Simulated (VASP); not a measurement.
Input of a VASP 6.6.1 run:

Contents of INCAR:

```
SYSTEM = S
PREC = Accurate
ENCUT = 520
EDIFF = 1E-8
ISMEAR = -1
SIGMA = 0.03
LREAL = .False.
LASPH = .True.
NELM = 150
ALGO = Normal
ISIF = 2
LWAVE = .False.
LCHARG = .False.
MAGMOM = 0 0 0
LORBIT = 11
LSORBIT = .True.
GGA_COMPAT = .False.
LORBMOM = .True.
GGA = PE
LEFG = .True.
NBANDS = 17
```

Contents of KPOINTS:

```
regular mesh
0
Gamma
  16 16 16
  0 0 0
```

The input POSCAR:

```
S
1.0
    0.0000000000      2.0266521619      2.0266521619
    2.0266521619      0.0000000000      2.0266521619
    2.0266521619      2.0266521619      0.0000000000
S
1
Direct
    0.0000000000      0.0000000000      0.0000000000
```

Potentials or basis: VASP PAW PBE potentials, release 64 (S).

Command:

```sh
$ cat potpaw_PBE.64/S/POTCAR > POTCAR
$ mpirun -np 1 vasp_ncl > vasp.out
```

(1) Estimate the net moment.

(2) Predict the pressure.

Results:

(1) 0.00 μB per cell.

(2) -3.7 GPa.

Caveat: the cell stands under tension.

Timing: the VASP run behind this needed 65 s of wall time on one MPI rank of AMD EPYC 7R13 (Zen 3). The host was shared with other jobs.
